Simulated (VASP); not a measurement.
A run of VASP 6.6.1 is set up as follows.

Contents of INCAR:

```
SYSTEM = Lu
PREC = Accurate
ENCUT = 520
EDIFF = 1E-7
ISMEAR = 1
SIGMA = 0.1
LREAL = .False.
LASPH = .True.
NELM = 80
ALGO = Normal
ISIF = 2
LWAVE = .False.
LCHARG = .False.
GGA = PE
NBANDS = 32
```

The input KPOINTS:

```
regular mesh
0
Gamma
  6 6 6
  0 0 0
```

The input POSCAR:

```
Lu
1.0
    0.0000000000      2.9845200977      2.9845200977
    2.9845200977      0.0000000000      2.9845200977
    2.9845200977      2.9845200977      0.0000000000
Lu
2
Direct
    0.0000000000      0.0000000000      0.0000000000
    0.2500000000      0.2500000000      0.2500000000
```

Potentials or basis: VASP PAW PBE potentials, release 64 (Lu).

Command:

```console
$ cat potpaw_PBE.64/Lu/POTCAR > POTCAR
$ mpirun -np 1 vasp_std > vasp.out
```

**Question.** Predict the pressure.

**Answer.** 15.8 GPa.

**Question.** What does it give for the band gap on the k mesh?

**Answer.** Zero (bands 25 and 26 overlap by 0.85 eV).

Caveat: the cell stands under pressure; spin-orbit coupling is left out, which moves the levels of the heavy elements.

Run time: the PBE single point behind this (2 atoms in its input) took 35 s (wall time) on one MPI rank of Intel Xeon Platinum 8488C (Sapphire Rapids). The host was shared with other jobs.
